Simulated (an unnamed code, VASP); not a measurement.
**One calculation of Zn4Se3S, two programs**

```
Zn S Se
1.0
    -2.80610    2.80610    0.00000
    -2.80687   -5.61297    2.76635
     2.80719    2.80719    5.53439
Zn S Se
4 1 3
Direct
  0.00756 0.01512 0.00195
  0.74611 0.49222 0.23861
  0.49815 0.99630 0.49979
  0.24825 0.49651 0.75990
  0.18836 0.37672 0.06354
  0.93578 0.87156 0.30793
  0.68738 0.37476 0.56185
  0.43841 0.87682 0.81642
```

Change from the starting cell: strained cell.

Alike in both runs: functional PBEsol; k mesh 8 × 8 × 4; occupations gaussian, width 0.02 eV; no spin polarisation.

The unnamed code relaxed the structure, and its values are those at the end. VASP's run is a single point on that final structure, the one shown.

|  | VASP | unnamed code |
| --- | --- | --- |
| version | VASP 6.6.1 | unnamed code |
| potentials or method | VASP PAW PBE potentials, release 64 (Zn, S, Se) | scalar-relativistic, plane waves, PAW |
| plane-wave cutoff (eV) | 520 | 420 |
| valence electrons in the cell | 72 | 102 |

|  | VASP | unnamed code | unnamed code less VASP |
| --- | --- | --- | --- |
| gap on the k mesh at the Fermi level (eV) | 1.31 | 1.30 | -0.007 |
| least direct gap on the mesh (eV) | 1.31 | 1.30 | -0.007 |
| pressure (GPa) | -0.6 | -0.8 | -0.24 |

VASP's potentials were made for PBE, not for PBEsol, and the unnamed code warns of the same on its side. VASP's potentials hold 72 valence electrons a cell and the unnamed code's 102, so a difference there can come from the potentials and not from the codes. The unnamed code's warnings: stress scf threshold loose.

Cost of the runs:

- unnamed code: 24 s of wall time on 8 threads of an Intel Xeon Platinum 8259CL (Skylake/Cascade Lake), started by `dft run input.yaml --threads 8 --pin off --max-ram 20480MiB --backend cpu --events-out ev --progress --plain --runs-dir out`.

Each run was timed once on a host shared with other jobs, which can slow it. The unnamed code's time covers its whole relaxation, of 2 steps. The unnamed code was a development build.
